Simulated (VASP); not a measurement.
Al16Zn8O31 (a cell with a defect), 55 atoms in the cell. The cell holds a defect, 55 atoms: a = 8.091 Å, b = 8.091 Å, c = 8.091 Å, α = 90.00°, β = 90.00°, γ = 90.00°. 

| Item | Value |
| --- | --- |
| Program | VASP 6.6.1 |
| Task | single point |
| Functional | PBEsol |
| Potentials or basis | VASP PAW PBE potentials, release 64 (Zn, Al, O) |
| Cutoff | 520 eV |
| k mesh | 1 × 1 × 1, shifted |
| Occupations | fermi-dirac, width 0.05 eV |
| Spin | no spin polarisation |
| Dipole correction | no |
| Charge | 2 |
| Further INCAR settings | LREAL = Auto; ALGO = Normal; EDIFF = 1e-06; NBANDS = 198; ISYM = 0; NELECT = 328.0 |

Potentials or basis: VASP PAW PBE potentials, release 64 (Zn, Al, O).

Launch:

```console
$ cat potpaw_PBE.64/Zn/POTCAR potpaw_PBE.64/Al/POTCAR potpaw_PBE.64/O/POTCAR > POTCAR
$ mpirun -np 1 vasp_std > vasp.out
```

Hardware: 1 thread of Oxide Virtual Turin-like Processor (shared host).

Q: How long does it take, and how much memory?

A: Run time: 25 min on 1 thread of Oxide Virtual Turin-like Processor, with other jobs on the host, peak memory 0.63 GiB. Counts: scf iterations 21, k points 4.
